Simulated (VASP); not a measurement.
# Co (P6_3/mmc) in VASP: single point with PBE

Aim: the single point of Co with PBE.

Program: VASP 6.6.1. These are calculated values, not measurements. Logs are shortened: lines on timing, memory, paths and dates and some standing lists are left out, and cuts for length are marked.

## (1) The cell of the first run

The structure is hexagonal, space group P6_3/mmc (No. 194). Conventional cell: a = 2.502 Å, b = 2.502 Å, c = 4.060 Å, α = 90.00°, β = 90.00°, γ = 120.00°. Within 3.3 Å of Co (site symmetry -6m2) lie 12 Co at 2.49 to 2.50 Å.

## (2) Single point, PBE, non-collinear spin, typed start

INCAR reads:

```
  PREC = Accurate
  ENCUT = 600
  EDIFF = 1E-6
  ISMEAR = 0
  SIGMA = 0.1
  LREAL = F
  LASPH = T
  NELM = 200
  ALGO = Normal
  ISIF = 2
  LWAVE = F
  LCHARG = F
  LNONCOLLINEAR = T
  MAGMOM = 0 0 1.727 0 0 1.727
  LORBIT = 11
  LMAXMIX = 4
  GGA = PE
  NBANDS = 30
  GGA_COMPAT = F
```

KPOINTS reads:

```
regular mesh
0
Gamma
  6 6 4
```

POSCAR reads:

```
Co
1.0
    2.5015584885      0.0000000000      0.0000000000
   -1.2507792442      2.1664132001      0.0000000000
    0.0000000000      0.0000000000      4.0601681251
Co
2
Direct
    0.3333333333      0.6666666667      0.2500000000
    0.6666666667      0.3333333333      0.7500000000
```

Potentials or basis: VASP PAW PBE potentials, release 64 (Co).

The run is started by

```
> cat potpaw_PBE.64/Co/POTCAR > POTCAR
> mpirun -np 1 vasp_ncl > vasp.out
```

OUTCAR:

```text
PREC = Accurate
   ENCUT = 600
   EDIFF = 1E-6
   ISMEAR = 0
   LREAL = F
   LASPH = T
   NELM = 200
   ISIF = 2
   LNONCOLLINEAR = T
   LORBIT = 11
   GGA = PE

 ion  position               nearest neighbor table
   1  0.333  0.667  0.250-   2 2.49   2 2.49   2 2.49   2 2.49   2 2.49   2 2.49
   2  0.667  0.333  0.750-   1 2.49   1 2.49   1 2.49   1 2.49   1 2.49   1 2.49

  LATTYP: Found a hexagonal cell.
 ALAT       =     2.5015584885
 C/A-ratio  =     1.6230554447

  Lattice vectors:

 A1 = (   2.5015584885,   0.0000000000,   0.0000000000)
 A2 = (  -1.2507792442,   2.1664132001,   0.0000000000)
 A3 = (   0.0000000000,   0.0000000000,   4.0601681251)

Analysis of symmetry for initial positions (statically):
=====================================================================
 Subroutine PRICEL returns:
 Original cell was already a primitive cell.

 Routine SETGRP: Setting up the symmetry group for a
 hexagonal supercell.

 Subroutine GETGRP returns: Found 24 space group operations
 (whereof 12 operations were pure point group operations)
 out of a pool of 24 trial point group operations.

The static configuration has the point symmetry D_3d.
 The point group associated with its full space group is D_6h.

Analysis of symmetry for dynamics (positions and initial velocities):
=====================================================================
 Subroutine PRICEL returns:
 Original cell was already a primitive cell.

 Routine SETGRP: Setting up the symmetry group for a
 hexagonal supercell.

 Subroutine GETGRP returns: Found 24 space group operations
 (whereof 12 operations were pure point group operations)
 out of a pool of 24 trial point group operations.

The dynamic configuration has the point symmetry D_3d.
 The point group associated with its full space group is D_6h.

Analysis of structural, dynamic, and magnetic symmetry:
=====================================================================
 Subroutine PRICEL returns:
 Original cell was already a primitive cell.

 Routine SETGRP: Setting up the symmetry group for a
 hexagonal supercell.

 Subroutine GETGRP returns: Found 12 space group operations
 (whereof  6 operations were pure point group operations)
 out of a pool of 24 trial point group operations.

The overall configuration has the point symmetry S_6 .
 The point group associated with its full space group is C_6h.

 Subroutine INISYM returns: Found 12 space group operations
 (whereof  6 operations are pure point group operations),
 and found     1 'primitive' translations

----------------------------------------------------------------------------------------

                                     Primitive cell

  volume of cell :      22.0037

  direct lattice vectors                    reciprocal lattice vectors
     2.501558489  0.000000000  0.000000000     0.399750797  0.230796230  0.000000000
    -1.250779244  2.166413200  0.000000000     0.000000000  0.461592461  0.000000000
     0.000000000  0.000000000  4.060168125     0.000000000  0.000000000  0.246295220

  length of vectors
     2.501558489  2.501558488  4.060168125     0.461592461  0.461592461  0.246295220

  position of ions in fractional coordinates (direct lattice)
     0.333333333  0.666666667  0.250000000
     0.666666667  0.333333333  0.750000000

  ion indices of the primitive-cell ions
   primitive index   ion index
                 1           1
                 2           2

----------------------------------------------------------------------------------------

 KPOINTS: regular mesh

Automatic generation of k-mesh.
 Grid dimensions read from file:
 generate k-points for:    6    6    4

 Generating k-lattice:

  Cartesian coordinates                     Fractional coordinates (reciprocal lattice)
     0.066625133  0.038466038  0.000000000     0.166666667  0.000000000  0.000000000
     0.000000000  0.076932077  0.000000000     0.000000000  0.166666667  0.000000000
     0.000000000  0.000000000  0.061573805     0.000000000  0.000000000  0.250000000

  Length of vectors
     0.076932077  0.076932077  0.061573805

  Shift w.r.t. Gamma in fractional coordinates (k-lattice)
     0.000000000  0.000000000  0.000000000

 Subroutine IBZKPT returns following result:
 ===========================================

 Found     24 irreducible k-points:

 Following reciprocal coordinates:
            Coordinates               Weight
  0.000000  0.000000  0.000000      1.000000
  0.166667 -0.000000  0.000000      6.000000
  0.333333 -0.000000  0.000000      6.000000
  0.500000 -0.000000  0.000000      3.000000
  0.166667  0.166667  0.000000      6.000000
  0.333333  0.166667  0.000000      6.000000
[... 16 lines left out ...]
 -0.333333  0.500000  0.500000      6.000000
  0.333333  0.333333  0.500000      2.000000
   k-points           NKPTS =     24   k-points in BZ     NKDIM =     24   number of bands    NBANDS=     30
   number of dos      NEDOS =    301   number of ions     NIONS =      2
   total plane-waves  NPLWV =  12800
   dimension x,y,z NGX =    20 NGY =   20 NGZ =   32
   dimension x,y,z NGXF=    40 NGYF=   40 NGZF=   64
   ions per type =               2
   NGX,Y,Z   is equivalent  to a cutoff of  13.29, 13.29, 13.10 a.u.
   NGXF,Y,Z  is equivalent  to a cutoff of  26.58, 26.58, 26.21 a.u.
 SYSTEM =  unknown system
   PREC   = accura    normal or accurate (medium, high low for compatibility)
   ISTART =      0    job   : 0-new  1-cont  2-samecut
   ICHARG =      2    charge: 1-file 2-atom 10-const
   ISPIN  =      1    spin polarized calculation?
   LNONCOLLINEAR =      T non collinear calculations
   LSORBIT =      F    spin-orbit coupling
   LASPH  =      T    aspherical Exc in radial PAW
   ENCUT  =  600.0 eV  44.10 Ry    6.64 a.u.   5.00  5.00  8.11*2*pi/ulx,y,z
   NELM   =    200;   NELMIN=  2; NELMDL= -5     # of ELM steps
   EDIFF  = 0.1E-05   stopping-criterion for ELM
   LREAL  =      F    real-space projection
   EDIFFG = 0.1E-04   stopping-criterion for IOM
   NSW    =      0    number of steps for IOM
   IBRION =     -1    ionic relax: 0-MD 1-quasi-New 2-CG
   NFREE  =      0    steps in history (QN), initial steepest desc. (CG)
   ISIF   =      2    stress and relaxation
   ISYM   =      2    0-nonsym 1-usesym 2-fastsym
   POTIM  = 0.5000    time-step for ionic-motion
   TEBEG  =    0.0;   TEEND  =   0.0 temperature during run
   PSTRESS=    0.0 pullay stress
   NELECT =      18.0000    total number of electrons
   NUPDOWN=      -1.0000    fix difference up-down
   EMIN   =  10.00;   EMAX   =-10.00  energy-range for DOS
   EFERMI =   0.00;   METHOD = LEGACY
   ISMEAR =     0;   SIGMA  =   0.10  broadening in eV -4-tet -1-fermi 0-gaus
   EFERMI_NEDOS =   21; number of points for ismear=-14 and -15
   IALGO  =     38    algorithm
   IMIX   =      4    mixing-type and parameters
     AMIX     =   0.40;   BMIX     =  1.00
     AMIX_MAG =   1.60;   BMIX_MAG =  1.00
  volume/ion in A,a.u.               =      11.00        74.24
  Fermi-wavevector in a.u.,A,eV,Ry     =   1.531089  2.893338 31.895220  2.344233
  Thomas-Fermi vector in A             =   2.638482
   LORBIT       =     11    0 simple, 1 ext, 2 COOP (PROOUT), +10 PAW based schemes
   GGA     = PE    functional components
   LHFCALC =     F    Hartree Fock is set to
   AEXX    =    0.0000 exact exchange contribution
   IVDW    =     0    specifies the selected vdW correction
   LEPSILON=     F    determine dielectric tensor
   LRPA    =     F    only Hartree local field effects (RPA)
 Gauss-broadening in eV      SIGMA  =   0.10
  energy-cutoff  :      600.00
  volume of cell :       22.00
 maximum number of plane-waves:      1512
   NGX =  9   NGY =  9   NGZ = 17

 number of electron      17.9999996 magnetization      -0.0000000      0.0000000      3.2331830

 number of electron      17.9999996 magnetization       0.0000000      0.0000000      3.2331683

 number of electron      17.9999996 magnetization      -0.0000000     -0.0000000      3.2331707

 Free energy of the ion-electron system (eV)
  ---------------------------------------------------
  ext. energy  EPLUGINS =         0.00000000
  ---------------------------------------------------
  free energy    TOTEN  =       -14.09597160 eV

  energy without entropy =      -14.08465182  energy(sigma->0) =      -14.09031171

 E-fermi :  10.0430     XC(G=0): -13.3203

 val. band max:       10.0310444100   @ k =   0.5000  -0.0000   0.5000
 cond. band min:      10.0860344411   @ k =   0.3333  -0.0000   0.5000
 fundamental gap:      0.0549900311
 Fermi energy:        10.0430329314

 k-point     1 :       0.0000    0.0000    0.0000
  band No.  band energies     occupation
      1       1.2300      1.00000
      2       1.2307      1.00000
      3       5.0025      1.00000
      4       5.9328      1.00000
      5       7.4604      1.00000
      6       7.5161      1.00000
[... 22 lines left out ...]
     29      34.4145      0.00000
     30      34.4145      0.00000

 k-point     2 :       0.1667   -0.0000    0.0000
  band No.  band energies     occupation
      1       2.1691      1.00000
      2       2.1781      1.00000
      3       5.5033      1.00000
      4       6.5217      1.00000
      5       7.0164      1.00000
      6       7.2937      1.00000
[... 22 lines left out ...]
     29      29.9453      0.00000
     30      30.2594      0.00000

 k-point     3 :       0.3333   -0.0000    0.0000
  band No.  band energies     occupation
      1       4.3810      1.00000
      2       4.5808      1.00000
      3       5.7231      1.00000
      4       6.0718      1.00000
      5       6.9729      1.00000
      6       6.9772      1.00000
[... 22 lines left out ...]
     29      26.2602      0.00000
     30      26.4823      0.00000

 k-point     4 :       0.5000   -0.0000    0.0000
  band No.  band energies     occupation
      1       5.3943      1.00000
      2       5.4013      1.00000
      3       5.6632      1.00000
      4       6.2642      1.00000
      5       6.5878      1.00000
      6       6.9013      1.00000
[... 22 lines left out ...]
     29      22.6379      0.00000
     30      23.1920      0.00000

 k-point     5 :       0.1667    0.1667    0.0000
  band No.  band energies     occupation
      1       3.8253      1.00000
      2       3.8954      1.00000
      3       6.0647      1.00000
      4       6.3952      1.00000
      5       6.5268      1.00000
      6       7.2303      1.00000
[... 22 lines left out ...]
     29      23.1434      0.00000
     30      23.5697      0.00000
[... 526 lines left out ...]
     29      25.3804      0.00000
     30      25.3804      0.00000

 k-point    22 :       0.3333    0.1667    0.5000
  band No.  band energies     occupation
      1       5.5517      1.00000
      2       5.5517      1.00000
      3       6.5586      1.00000
      4       6.5586      1.00000
      5       6.6144      1.00000
      6       6.6144      1.00000
[... 22 lines left out ...]
     29      23.4329      0.00000
     30      23.4329      0.00000

 k-point    23 :      -0.3333    0.5000    0.5000
  band No.  band energies     occupation
      1       5.5517      1.00000
      2       5.5517      1.00000
      3       6.5586      1.00000
      4       6.5586      1.00000
      5       6.6144      1.00000
      6       6.6144      1.00000
[... 22 lines left out ...]
     29      23.4329      0.00000
     30      23.4329      0.00000

 k-point    24 :       0.3333    0.3333    0.5000
  band No.  band energies     occupation
      1       6.2693      1.00000
      2       6.2693      1.00000
      3       6.4105      1.00000
      4       6.4105      1.00000
      5       7.1746      1.00000
      6       7.1746      1.00000
[... 22 lines left out ...]
     29      19.4673      0.00000
     30      19.4673      0.00000

------------------------ aborting loop because EDIFF is reached ----------------------------------------

  FORCE on cell =-STRESS in cart. coord.  units (eV):
  Direction    XX          YY          ZZ          XY          YZ          ZX
  --------------------------------------------------------------------------------------
  -------------------------------------------------------------------------------------
  Total       -0.5494245     -0.5494245     -0.4043583      0.0000000      0.0000000      0.0000000
  in kB      -40.0057701    -40.0057701    -29.4429269      0.0000020      0.0000000      0.0000000
  external PRESSURE =     -36.4848223 kB  Pullay stress =       0.0000000 kB

 VOLUME and BASIS-vectors are now :
 -----------------------------------------------------------------------------
  energy-cutoff  :      600.00
  volume of cell :       22.00
      direct lattice vectors                 reciprocal lattice vectors
     2.501558489  0.000000000  0.000000000     0.399750797  0.230796230  0.000000000
    -1.250779244  2.166413200  0.000000000     0.000000000  0.461592461  0.000000000
     0.000000000  0.000000000  4.060168125     0.000000000  0.000000000  0.246295220

 POSITION                                       TOTAL-FORCE (eV/Angst)
 -----------------------------------------------------------------------------------
     -0.00000      1.44428      1.01504        -0.000000      0.000000      0.000000
      1.25078      0.72214      3.04513         0.000000      0.000000      0.000000
 -----------------------------------------------------------------------------------
    total drift:                               -0.000000      0.000000     -0.000000

  FREE ENERGIE OF THE ION-ELECTRON SYSTEM (eV)
  ---------------------------------------------------
  free  energy   TOTEN  =       -14.0959715969 eV

  energy  without entropy=      -14.0846518185  energy(sigma->0) =      -14.09031171

 total charge

# of ion       s       p       d       tot
------------------------------------------
    1        0.483   0.505   7.259   8.247
    2        0.483   0.505   7.259   8.247
--------------------------------------------------
tot          0.966   1.011  14.518  16.495

 magnetization (x)

# of ion       s       p       d       tot
------------------------------------------
    1        0.000   0.000   0.000   0.000
    2        0.000  -0.000   0.000  -0.000
--------------------------------------------------
tot          0.000   0.000   0.000   0.000

 magnetization (y)

# of ion       s       p       d       tot
------------------------------------------
    1       -0.000  -0.000  -0.000  -0.000
    2       -0.000   0.000  -0.000  -0.000
--------------------------------------------------
tot         -0.000   0.000  -0.000  -0.000

 magnetization (z)

# of ion       s       p       d       tot
------------------------------------------
    1       -0.014  -0.048   1.700   1.637
    2       -0.014  -0.048   1.700   1.637
--------------------------------------------------
tot         -0.029  -0.097   3.400   3.274
```

Run time: 1.9 min. Hardware: 1 thread of Intel Xeon (Emerald Rapids), shared host; peak memory 0.21 GiB.

Results:

```
Free energy                                           : -14.0960 eV
Pressure                                              : -3.6 GPa
Band gap on the k mesh                                : zero (bands 18 and 19 overlap by 2.16 eV)
Net moment                                            : 3.23 μB per cell
Valence electrons inside the program's atomic spheres : Co 8.25
```

Stress tensor (GPa, compression positive):
```
-4.00  0.00  0.00
 0.00 -4.00  0.00
 0.00  0.00 -2.94
```

Levels at points of the mesh, in eV from the Fermi level:
```
           k point  band 16  band 17  band 18  band 19  band 20  band 21
(0.00, 0.00, 0.00)    -0.83    -0.54    -0.54    -0.15    -0.11    -0.11
(0.50, 0.00, 0.00)    -0.59    -0.53     1.20     1.30     1.31     1.36
(0.00, 0.00, 0.50)    -1.13    -0.96    -0.96    -0.96    -0.96     0.73
(0.50, 0.00, 0.50)    -0.01     0.27     0.27     1.30     1.30     1.60
```

Moments on the atoms (μB; x, y, z):
```
Co  0.00 0.00 1.64
Co  0.00 0.00 1.64
```

Caveat: the k points lie up to 0.48 Å⁻¹ apart, too coarse for converged energies and pressures of a metal.

The gap in the log of VASP goes by the Fermi energy; the results here count the filled bands.